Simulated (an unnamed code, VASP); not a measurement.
## InSb in VASP and in the unnamed code

```
In Sb
1.0
     5.92042    0.00000    0.00000
     0.00000    5.93800    0.00000
     0.00000    0.00000    3.22250
In Sb
2 2
Direct
  0.00000 0.00000 0.00881
  0.50000 0.50000 0.99120
  0.00000 0.50000 0.27700
  0.50000 0.00000 0.72300
```

Alike in both runs: task single point; functional PBE; k mesh 8 × 8 × 14; no spin polarisation.

|  | VASP | unnamed code |
| --- | --- | --- |
| version | VASP 6.6.1 | unnamed code |
| potentials or method | VASP PAW PBE potentials, release 64 (In_d, Sb) | scalar-relativistic, plane waves, PAW |
| plane-wave cutoff (eV) | 520 | 420 |
| occupations | methfessel-paxton of order 1, width 0.3 eV | cold, width 0.3 eV |
| valence electrons in the cell | 36 | 56 |

```tsv
	VASP	unnamed code	unnamed code less VASP
gap on the k mesh at the Fermi level (eV)	none	none	-
pressure (GPa)	0.0	0.0	+0.03
traceless stress, the component that is largest in VASP (GPa)	0.35	0.41	+0.069
rms of the force components (eV/Å)	0.024	0.025	+0.0016
```

Atom by atom the forces differ by 0.002 eV/Å (rms over components). A gap of «none» marks a metal or a gap that the smearing closes. VASP's potentials hold 36 valence electrons a cell and the unnamed code's 56, so a difference there can come from the potentials and not from the codes.

Neither program's run includes spin-orbit coupling.

Cost of the runs:

|  | VASP | unnamed code |
| --- | --- | --- |
| wall time | not given | 44 s |
| run on | 1 core | 1 thread |
| processor | Intel Xeon 6975P-C (Granite Rapids) | Intel Xeon at 2.7 GHz |
| launch command | `mpirun -np 1 vasp_std > vasp.out` | `dft run input.yaml --threads 1 --pin off --max-ram 2560MiB --backend cpu --events-out ev --progress --plain --runs-dir out` |

Each run was timed once on a host shared with other jobs, which can slow it. A run may also have computed things that aren't shown. The unnamed code was a development build.
